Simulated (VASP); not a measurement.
BeH2: single point with r2SCAN

Crystal: BeH2.

```
Be H
1.0
     6.56250    0.00000    0.00196
     0.00000    4.03258    0.00000
    -3.20510    0.00000    5.89967
Be H
6 12
Direct
  0.49936 0.67014 0.88559
  0.89274 0.95568 0.50453
  0.10839 0.37800 0.11499
  0.89161 0.87800 0.88501
  0.50064 0.17014 0.11441
  0.10726 0.45568 0.49547
  0.65978 0.76746 0.80933
  0.61125 0.44323 0.06959
  0.38875 0.94323 0.93041
  0.32774 0.50705 0.68868
  0.87861 0.06747 0.69885
  0.67226 0.00705 0.31132
  0.91484 0.60194 0.50603
  0.08516 0.10194 0.49397
  0.94970 0.10883 0.06556
  0.05030 0.60883 0.93444
  0.34022 0.26746 0.19067
  0.12139 0.56747 0.30115
```

```yaml
Program: VASP 6.6.1
Task: single point
Functional: r2SCAN
Potentials_or_basis: VASP PAW PBE potentials, release 64 (Be, H)
Cutoff: 660 eV
k_mesh: 4 × 6 × 4
Occupations: gaussian, width 0.02 eV
Spin: no spin polarisation
```

| Quantity | Value |
| --- | --- |
| Pressure | -0.5 GPa |
| Largest force | 0.058 eV/Å |
| Band gap on the k mesh | 6.22 eV (least direct gap 6.61 eV) |

Forces on the atoms (eV/Å):
```
Be   0.009 -0.010 -0.056
Be  -0.033 -0.009 -0.019
Be   0.017  0.022  0.030
Be  -0.017  0.022 -0.030
Be  -0.009 -0.010  0.056
Be   0.033 -0.009  0.019
H    0.003  0.001  0.026
H   -0.026 -0.002 -0.025
H    0.026 -0.002  0.025
H   -0.023  0.004  0.014
H    0.023 -0.027  0.010
H    0.023  0.004 -0.014
H    0.048  0.014  0.002
H   -0.048  0.014 -0.002
H    0.030  0.007 -0.023
H   -0.030  0.007  0.023
H   -0.003  0.001 -0.026
H   -0.023 -0.027 -0.010
```

Stress tensor (GPa, compression positive):
```
-0.61  0.00 -0.03
 0.00 -0.41  0.00
-0.03  0.00 -0.48
```

Levels at points of the mesh, in eV from the valence-band top:
```tsv
k point	band 10	band 11	band 12	band 13	band 14	band 15
(0.00, 0.00, 0.00)	-0.07	-0.02	0.00	6.69	7.47	8.05
(0.50, 0.00, 0.00)	-0.60	-0.19	-0.13	6.48	6.77	7.19
(0.00, 0.50, 0.00)	-1.37	-1.09	-1.09	6.38	6.38	7.92
(0.50, 0.50, 0.00)	-0.89	-0.56	-0.56	6.80	6.80	7.07
(0.00, 0.00, 0.50)	-0.57	-0.46	-0.40	6.53	7.11	7.59
(0.50, 0.00, 0.50)	-0.52	-0.38	-0.19	6.64	7.27	7.47
(0.00, 0.50, 0.50)	-0.89	-0.76	-0.76	6.50	6.50	7.02
(0.50, 0.50, 0.50)	-1.01	-0.49	-0.49	6.86	6.86	7.12
```

It took 20 min on 1 thread of Intel Xeon 8259CL, with other jobs on the host, peak memory 0.48 GiB.

Caveat: the PAW data sets were made with another functional, which shifts forces and pressure a little. A k mesh can miss the band edges.
